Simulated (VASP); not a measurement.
Runs of VASP 6.6.1 on Mg3PN. The structure is that of space group Pm-3m (No. 221), or close to it. The cells are those of the table. 

| task | level | potentials or basis | cell | cutoff (eV) | smearing | gap on the mesh (eV) | pressure (GPa) |
| --- | --- | --- | --- | --- | --- | --- | --- |
| single point | LDA | VASP PAW LDA potentials, release 64 (P, N, Mg) | a = 4.106 Å, 5 atoms | 520 | fermi-dirac 0.02 eV | 1.67 | (a) |
| single point | r2SCAN | VASP PAW PBE potentials, release 64 (P, N, Mg) | a = 4.152 Å, 5 atoms | 520 | gaussian 0.01 eV | 2.19 | -0.5 |
| single point | PBE | VASP PAW PBE potentials, release 64 (P, N, Mg) | a = 4.183 Å, 5 atoms | 520 | fermi-dirac 0.02 eV | (b) | -0.3 |
| single point | PBEsol | VASP PAW PBE potentials, release 64 (P, N, Mg) | a = 4.152 Å, 5 atoms | 520 | fermi-dirac 0.02 eV | 1.70 | -0.1 |
| single point | PBE | VASP PAW PBE potentials, release 64 (P, N, Mg) | a = 4.152 Å, 5 atoms | 520 | fermi-dirac 0.02 eV | 1.76 | 1.9 |
| relaxation of cell and atoms | PBE | VASP PAW PBE potentials, release 64 (P, N, Mg) | relaxed from a = 4.077 Å, 5 atoms | 600 | fermi-dirac 0.02 eV | 1.76 | 0.0 |

Alike in all rows: no spin polarisation; k mesh 6 × 6 × 6.

Question: Fill in the values left out.

Answer: (a) -0.6; (b) 1.75.

Caveats: the PAW data sets were made with another functional, which shifts forces and pressure a little (at least some runs).

A k mesh can miss the band edges.

Wall-clock times with 5 atoms in the input: PBEsol single point, 9.8 s; PBE single point (2 runs), 12 to 13 s each; LDA single point, 16 s; PBE cell relaxation, 59 s; r2SCAN single point, 69 s. They ran on one MPI rank of Intel Xeon 8481C. Launch command: `mpirun -np 1 vasp_std > vasp.out`. The times give a sense of scale, and aren't a controlled comparison. The hosts were shared, so the times are rough.
